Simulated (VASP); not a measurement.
Input of a VASP 6.6.1 run:

The input POSCAR:

```
Na2ClF
1.0
    1.8106869146      1.0454005775      5.9206591818
   -1.8106869146      1.0454005775      5.9206591818
    0.0000000000     -2.0908011551      5.9206591818
F Cl Na
1 1 2
Direct
    1.0000000000      0.0000000000      0.0000000000
    0.5000000000      0.5000000000      0.5000000000
    0.2634375877      0.2634375877      0.2634375877
    0.7365624123      0.7365624123      0.7365624123
```

The input INCAR.step1:

```
PREC = Accurate ; ENCUT = 500
EDIFF = 1E-8 ; ISMEAR = 0
SIGMA = 0.01 ; LREAL = False
LASPH = True ; NELM = 80
ALGO = Normal ; LWAVE = True
LCHARG = False ; METAGGA = R2SCAN
LMIXTAU = True
```

Contents of INCAR.step2:

```
PREC = Accurate ; ENCUT = 500
EDIFF = 1E-8 ; ISMEAR = 0
SIGMA = 0.01 ; LREAL = False
LASPH = True ; NELM = 1
ALGO = Exact ; LWAVE = True
LCHARG = False ; METAGGA = R2SCAN
LMIXTAU = True ; NBANDS = 105
LOPTICS = True ; ISTART = 1
```

Contents of INCAR.step3:

```
PREC = Accurate ; ENCUT = 500
EDIFF = 1E-8 ; ISMEAR = 0
SIGMA = 0.01 ; LREAL = False
LASPH = True ; ALGO = EVGW0
LWAVE = False ; LCHARG = False
METAGGA = R2SCAN ; LMIXTAU = True
NELMGW = 1 ; NBANDS = 105
ENCUTGW = 150.0 ; NOMEGA = 48
PRECFOCK = Fast ; ISTART = 1
NBANDSGW = 24
```

Contents of KPOINTS:

```
regular mesh
0
Gamma
  4 4 4
```

Potentials or basis: VASP PAW PBE potentials, release 64 (F_GW, Cl_GW, Na_sv_GW).

Command:

```bash
$ cat potpaw_PBE.64/F_GW/POTCAR potpaw_PBE.64/Cl_GW/POTCAR potpaw_PBE.64/Na_sv_GW/POTCAR > POTCAR
$ cp INCAR.step1 INCAR
$ mpirun -np 1 vasp_std > vasp.out
$ cp INCAR.step2 INCAR
$ mpirun -np 1 vasp_std > vasp.out
$ cp INCAR.step3 INCAR
$ mpirun -np 1 vasp_std > vasp.out
```

Task: Predict the quasiparticle gap.

Result: 7.84 eV.

Task: Predict the least direct quasiparticle gap.

Result: 7.84 eV.

Task: Predict the least direct gap of the starting levels on the mesh.

Result: 4.83 eV.

Task: Estimate the band gap of the starting levels on the mesh.

Result: 4.83 eV.

Caveat: the k points lie up to 0.51 Å⁻¹ apart; bands, screening cutoff and mesh are small and nothing is extrapolated, so the quasiparticle values aren't converged.

The VASP run behind this (4 atoms in its input) needed 26 min on one MPI rank of Intel Xeon Platinum 8488C (Sapphire Rapids). The host was shared, so the time is rough.
